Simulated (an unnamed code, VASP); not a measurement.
One calculation of Sb, two programs

```
Sb
1.0
     5.96934    0.00000    0.00000
     0.00000    5.96934    0.00000
     0.00000    0.00000    5.96934
Sb
8
Direct
  0.50000 0.50000 0.50000
  0.00000 0.00000 0.00000
  0.25000 0.00000 0.50000
  0.50000 0.25000 0.00000
  0.50000 0.75000 0.00000
  0.75000 0.00000 0.50000
  0.00000 0.50000 0.75000
  0.00000 0.50000 0.25000
```

Alike in both runs: functional PBEsol; k mesh 6 × 6 × 6; occupations gaussian, width 0.1 eV; no spin polarisation.

The unnamed code relaxed the structure, and its values are those at the end. VASP's run is a single point on that final structure, the one shown.

```csv
,VASP,unnamed code
version,VASP 6.6.1,unnamed code
potentials or method,"VASP PAW PBE potentials, release 64 (Sb)","scalar-relativistic, plane waves, PAW"
plane-wave cutoff (eV),520,420
valence electrons in the cell,40,120
```

```csv
,VASP,unnamed code,unnamed code less VASP
gap on the k mesh at the Fermi level (eV),none,none,-
pressure (GPa),0.0,0.0,-0.01
```

VASP's potentials were made for PBE, not for PBEsol. A gap of «none» marks a metal or a gap that the smearing closes. VASP's potentials hold 40 valence electrons a cell and the unnamed code's 120, so a difference there can come from the potentials and not from the codes.

Neither program's run includes spin-orbit coupling.
